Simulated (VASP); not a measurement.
# Y (P6_3/mmc) in VASP: a series of runs

Runs on Y. Level: LDA. Tasks: single point.

Everything below comes from runs of VASP 6.6.1. Logs are shortened: lines on timing, memory, paths and dates and some standing lists are left out, and cuts for length are marked.

## 1. The cell of the first run

The structure is hexagonal, space group P6_3/mmc (No. 194). Conventional cell: a = 3.539 Å, b = 3.539 Å, c = 5.525 Å, α = 90.00°, β = 90.00°, γ = 120.00°. Within 4.5 Å of Y (site symmetry -6m2) lie 12 Y at 3.44 to 3.54 Å.

## 2. Single point, LDA

File INCAR:

```
ALGO = Normal
EDIFF = 1E-6
ENCUT = 520
ISIF = 2
ISMEAR = -1
LASPH = T
LCHARG = F
LREAL = F
LWAVE = F
NBANDS = 18
NELM = 100
PREC = Accurate
SIGMA = 0.1
```

File KPOINTS:

```
k-points
0
Gamma
  6 6 4
```

File POSCAR:

```
Y
1.0
    3.5392700426      0.0000000000      0.0000000000
   -1.7696350213      3.0650977678      0.0000000000
    0.0000000000      0.0000000000      5.5248319794
Y
2
Direct
    0.3333333333      0.6666666667      0.2500000000
    0.6666666667      0.3333333333      0.7500000000
```

Potentials or basis: VASP PAW LDA potentials, release 64 (Y_sv).

Run with:

```console
> cat potpaw_LDA.64/Y_sv/POTCAR > POTCAR
> mpirun -np 1 vasp_std > vasp.out
```

OUTCAR:

```text
EDIFF = 1E-6
   ENCUT = 520
   ISIF = 2
   ISMEAR = -1
   LASPH = T
   LREAL = F
   NELM = 100
   PREC = Accurate

 ion  position               nearest neighbor table
   1  0.333  0.667  0.250-   2 3.44   2 3.44   2 3.44   2 3.44   2 3.44   2 3.44
   2  0.667  0.333  0.750-   1 3.44   1 3.44   1 3.44   1 3.44   1 3.44   1 3.44

  LATTYP: Found a hexagonal cell.
 ALAT       =     3.5392700426
 C/A-ratio  =     1.5610088840

  Lattice vectors:

 A1 = (   3.5392700426,   0.0000000000,   0.0000000000)
 A2 = (  -1.7696350213,   3.0650977678,   0.0000000000)
 A3 = (   0.0000000000,   0.0000000000,   5.5248319794)

Analysis of symmetry for initial positions (statically):
=====================================================================
 Subroutine PRICEL returns:
 Original cell was already a primitive cell.

 Routine SETGRP: Setting up the symmetry group for a
 hexagonal supercell.

 Subroutine GETGRP returns: Found 24 space group operations
 (whereof 12 operations were pure point group operations)
 out of a pool of 24 trial point group operations.

The static configuration has the point symmetry D_3d.
 The point group associated with its full space group is D_6h.

Analysis of symmetry for dynamics (positions and initial velocities):
=====================================================================
 Subroutine PRICEL returns:
 Original cell was already a primitive cell.

 Routine SETGRP: Setting up the symmetry group for a
 hexagonal supercell.

 Subroutine GETGRP returns: Found 24 space group operations
 (whereof 12 operations were pure point group operations)
 out of a pool of 24 trial point group operations.

The dynamic configuration has the point symmetry D_3d.
 The point group associated with its full space group is D_6h.

 Subroutine INISYM returns: Found 24 space group operations
 (whereof 12 operations are pure point group operations),
 and found     1 'primitive' translations

----------------------------------------------------------------------------------------

                                     Primitive cell

  volume of cell :      59.9345

  direct lattice vectors                    reciprocal lattice vectors
     3.539270043  0.000000000  0.000000000     0.282544137  0.163126934  0.000000000
    -1.769635021  3.065097768  0.000000000     0.000000000  0.326253867  0.000000000
     0.000000000  0.000000000  5.524831979     0.000000000  0.000000000  0.181000980

  length of vectors
     3.539270043  3.539270043  5.524831979     0.326253867  0.326253867  0.181000980

  position of ions in fractional coordinates (direct lattice)
     0.333333333  0.666666667  0.250000000
     0.666666667  0.333333333  0.750000000

  ion indices of the primitive-cell ions
   primitive index   ion index
                 1           1
                 2           2

----------------------------------------------------------------------------------------

 KPOINTS: k-points

Automatic generation of k-mesh.
 Grid dimensions read from file:
 generate k-points for:    6    6    4

 Generating k-lattice:

  Cartesian coordinates                     Fractional coordinates (reciprocal lattice)
     0.047090690  0.027187822  0.000000000     0.166666667  0.000000000  0.000000000
     0.000000000  0.054375645  0.000000000     0.000000000  0.166666667  0.000000000
     0.000000000  0.000000000  0.045250245     0.000000000  0.000000000  0.250000000

  Length of vectors
     0.054375645  0.054375645  0.045250245

  Shift w.r.t. Gamma in fractional coordinates (k-lattice)
     0.000000000  0.000000000  0.000000000

 Subroutine IBZKPT returns following result:
 ===========================================

 Found     21 irreducible k-points:

 Following reciprocal coordinates:
            Coordinates               Weight
  0.000000  0.000000  0.000000      1.000000
  0.166667  0.000000  0.000000      6.000000
  0.333333  0.000000  0.000000      6.000000
  0.500000  0.000000  0.000000      3.000000
  0.166667  0.166667  0.000000      6.000000
  0.333333  0.166667  0.000000     12.000000
[... 13 lines left out ...]
  0.333333  0.166667  0.500000     12.000000
  0.333333  0.333333  0.500000      2.000000
   k-points           NKPTS =     21   k-points in BZ     NKDIM =     21   number of bands    NBANDS=     18
   number of dos      NEDOS =    301   number of ions     NIONS =      2
   total plane-waves  NPLWV =  32928
   dimension x,y,z NGX =    28 NGY =   28 NGZ =   42
   dimension x,y,z NGXF=    56 NGYF=   56 NGZF=   84
   ions per type =               2
   NGX,Y,Z   is equivalent  to a cutoff of  13.15, 13.15, 12.64 a.u.
   NGXF,Y,Z  is equivalent  to a cutoff of  26.30, 26.30, 25.28 a.u.
 SYSTEM =  unknown system
   PREC   = accura    normal or accurate (medium, high low for compatibility)
   ISTART =      0    job   : 0-new  1-cont  2-samecut
   ICHARG =      2    charge: 1-file 2-atom 10-const
   ISPIN  =      1    spin polarized calculation?
   LNONCOLLINEAR =      F non collinear calculations
   LSORBIT =      F    spin-orbit coupling
   LASPH  =      T    aspherical Exc in radial PAW
   ENCUT  =  520.0 eV  38.22 Ry    6.18 a.u.   6.58  6.58 10.27*2*pi/ulx,y,z
   NELM   =    100;   NELMIN=  2; NELMDL= -5     # of ELM steps
   EDIFF  = 0.1E-05   stopping-criterion for ELM
   LREAL  =      F    real-space projection
   EDIFFG = 0.1E-04   stopping-criterion for IOM
   NSW    =      0    number of steps for IOM
   IBRION =     -1    ionic relax: 0-MD 1-quasi-New 2-CG
   NFREE  =      0    steps in history (QN), initial steepest desc. (CG)
   ISIF   =      2    stress and relaxation
   ISYM   =      2    0-nonsym 1-usesym 2-fastsym
   POTIM  = 0.5000    time-step for ionic-motion
   TEBEG  =    0.0;   TEEND  =   0.0 temperature during run
   PSTRESS=    0.0 pullay stress
   NELECT =      22.0000    total number of electrons
   NUPDOWN=      -1.0000    fix difference up-down
   EMIN   =  10.00;   EMAX   =-10.00  energy-range for DOS
   EFERMI =   0.00;   METHOD = LEGACY
   ISMEAR =    -1;   SIGMA  =   0.10  broadening in eV -4-tet -1-fermi 0-gaus
   EFERMI_NEDOS =   21; number of points for ismear=-14 and -15
   IALGO  =     38    algorithm
   IMIX   =      4    mixing-type and parameters
     AMIX     =   0.40;   BMIX     =  1.00
     AMIX_MAG =   1.60;   BMIX_MAG =  1.00
  volume/ion in A,a.u.               =      29.97       202.23
  Fermi-wavevector in a.u.,A,eV,Ry     =   1.172168  2.215077 18.694117  1.373979
  Thomas-Fermi vector in A             =   2.308601
   LORBIT       =      0    0 simple, 1 ext, 2 COOP (PROOUT), +10 PAW based schemes
   GGA     = CA    functional components
   LHFCALC =     F    Hartree Fock is set to
   AEXX    =    0.0000 exact exchange contribution
   IVDW    =     0    specifies the selected vdW correction
   LEPSILON=     F    determine dielectric tensor
   LRPA    =     F    only Hartree local field effects (RPA)
 non-spin polarized calculation
  energy-cutoff  :      520.00
  volume of cell :       59.93
 maximum number of plane-waves:      1641
 NGX is ok and might be reduce to    28
   NGX = 13   NGY = 13   NGZ = 21

 number of electron      22.0000000 magnetization

 Free energy of the ion-electron system (eV)
  ---------------------------------------------------
  ext. energy  EPLUGINS =         0.00000000
  ---------------------------------------------------
  free energy    TOTEN  =       -13.96151983 eV

  energy without entropy =      -13.84855194  energy(sigma->0) =      -13.90503589

 E-fermi :   3.3081     XC(G=0): -10.0049

 val. band max:        3.2719535813   @ k =   0.1667   0.1667   0.0000
 cond. band min:       3.3219626020   @ k =   0.5000   0.0000   0.5000
 fundamental gap:      0.0500090208
 Fermi energy:         3.3081263448

 k-point     1 :       0.0000    0.0000    0.0000
  band No.  band energies     occupation
      1     -38.9571      2.00000
      2     -38.8432      2.00000
      3     -19.4942      2.00000
      4     -18.8363      2.00000
      5     -18.8363      2.00000
      6     -18.7125      2.00000
[... 10 lines left out ...]
     17       6.1751      0.00000
     18       6.1751      0.00000

 k-point     2 :       0.1667    0.0000    0.0000
  band No.  band energies     occupation
      1     -38.9372      2.00000
      2     -38.8368      2.00000
      3     -19.4289      2.00000
      4     -18.9652      2.00000
      5     -18.8793      2.00000
      6     -18.8457      2.00000
[... 10 lines left out ...]
     17       6.1548      0.00000
     18       6.2966      0.00000

 k-point     3 :       0.3333    0.0000    0.0000
  band No.  band energies     occupation
      1     -38.8934      2.00000
      2     -38.8279      2.00000
      3     -19.2683      2.00000
      4     -19.2238      2.00000
      5     -19.0913      2.00000
      6     -18.9586      2.00000
[... 10 lines left out ...]
     17       7.4637      0.00000
     18       7.7611      0.00000

 k-point     4 :       0.5000    0.0000    0.0000
  band No.  band energies     occupation
      1     -38.8660      2.00000
      2     -38.8288      2.00000
      3     -19.3521      2.00000
      4     -19.2061      2.00000
      5     -19.1475      2.00000
      6     -18.9962      2.00000
[... 312 lines left out ...]
      4     -19.2464      2.00000
      5     -18.9118      2.00000
      6     -18.9118      2.00000
[... 10 lines left out ...]
     17       7.8724      0.00000
     18       7.8724      0.00000

 k-point    20 :       0.3333    0.1667    0.5000
  band No.  band energies     occupation
      1     -38.8474      2.00000
      2     -38.8474      2.00000
      3     -19.3599      2.00000
      4     -19.3599      2.00000
      5     -19.0028      2.00000
      6     -19.0028      2.00000
[... 10 lines left out ...]
     17       8.5216      0.00000
     18       8.5216      0.00000

 k-point    21 :       0.3333    0.3333    0.5000
  band No.  band energies     occupation
      1     -38.8407      2.00000
      2     -38.8407      2.00000
      3     -19.3234      2.00000
      4     -19.3234      2.00000
      5     -19.1256      2.00000
      6     -19.1256      2.00000
[... 10 lines left out ...]
     17       8.1381      0.00000
     18       8.1381      0.00000

------------------------ aborting loop because EDIFF is reached ----------------------------------------

  FORCE on cell =-STRESS in cart. coord.  units (eV):
  Direction    XX          YY          ZZ          XY          YZ          ZX
  --------------------------------------------------------------------------------------
  -------------------------------------------------------------------------------------
  Total       -0.0252659     -0.0252659      0.0108905     -0.0000000     -0.0000000      0.0000000
  in kB       -0.6754125     -0.6754125      0.2911268     -0.0000000     -0.0000000      0.0000000
  external PRESSURE =      -0.3532327 kB  Pullay stress =       0.0000000 kB

 VOLUME and BASIS-vectors are now :
 -----------------------------------------------------------------------------
  energy-cutoff  :      520.00
  volume of cell :       59.93
      direct lattice vectors                 reciprocal lattice vectors
     3.539270043  0.000000000  0.000000000     0.282544137  0.163126934  0.000000000
    -1.769635021  3.065097768  0.000000000     0.000000000  0.326253867  0.000000000
     0.000000000  0.000000000  5.524831979     0.000000000  0.000000000  0.181000980

 POSITION                                       TOTAL-FORCE (eV/Angst)
 -----------------------------------------------------------------------------------
     -0.00000      2.04340      1.38121        -0.000000     -0.000000      0.000000
      1.76964      1.02170      4.14362         0.000000      0.000000      0.000000
 -----------------------------------------------------------------------------------
    total drift:                               -0.000000      0.000000     -0.000000

  FREE ENERGIE OF THE ION-ELECTRON SYSTEM (eV)
  ---------------------------------------------------
  free  energy   TOTEN  =       -13.9615198335 eV

  energy  without entropy=      -13.8485519430  energy(sigma->0) =      -13.90503589
```

It took 24 s on 1 thread of Intel Xeon 8259CL, shared host; peak memory 0.17 GiB.

Results:

| Quantity | Value |
| --- | --- |
| Free energy | -13.9615 eV |
| Pressure | 0.0 GPa |
| Band gap on the k mesh | zero (bands 11 and 12 overlap by 1.71 eV) |

## 3. Single point, LDA

File INCAR:

```
PREC = Accurate ; ENCUT = 520
EDIFF = 1E-7 ; ISMEAR = -1
SIGMA = 0.1 ; LREAL = False
LASPH = True ; NELM = 100
ALGO = Normal ; ISIF = 2
LWAVE = False ; LCHARG = False
NBANDS = 18
```

File KPOINTS:

```
regular mesh
0
Gamma
  8 8 5
```

POSCAR is that of step 2.

Potentials or basis: VASP PAW LDA potentials, release 64 (Y_sv).

Run with:

```console
> cat potpaw_LDA.64/Y_sv/POTCAR > POTCAR
> mpirun -np 1 vasp_std > vasp.out
```

Wall time 36 s (1 thread of Intel Xeon 8259CL, shared host); peak memory 0.17 GiB.

Results (log left out):

| Quantity | Value |
| --- | --- |
| Free energy | -13.9493 eV |
| Pressure | -0.1 GPa |
| Band gap on the k mesh | zero (bands 11 and 12 overlap by 1.71 eV) |

Stress tensor (GPa, compression positive):
```
-0.20  0.00  0.00
 0.00 -0.20  0.00
 0.00  0.00  0.05
```

Levels at points of the mesh, in eV from the Fermi level:
| k point | band 7 | band 8 | band 9 | band 10 | band 11 | band 12 | band 13 | band 14 | band 15 | band 16 |
| --- | --- | --- | --- | --- | --- | --- | --- | --- | --- | --- |
| (0.00, 0.00, 0.00) | -21.99 | -21.94 | -4.80 | -2.00 | 1.32 | 1.77 | 1.77 | 2.15 | 2.46 | 2.46 |
| (0.50, 0.00, 0.00) | -22.15 | -22.06 | -1.71 | -1.37 | -0.95 | 0.11 | 1.45 | 1.57 | 2.26 | 5.43 |

(Continued in part 2 of 2.)

The gap in the log of VASP goes by the Fermi energy; the results here count the filled bands.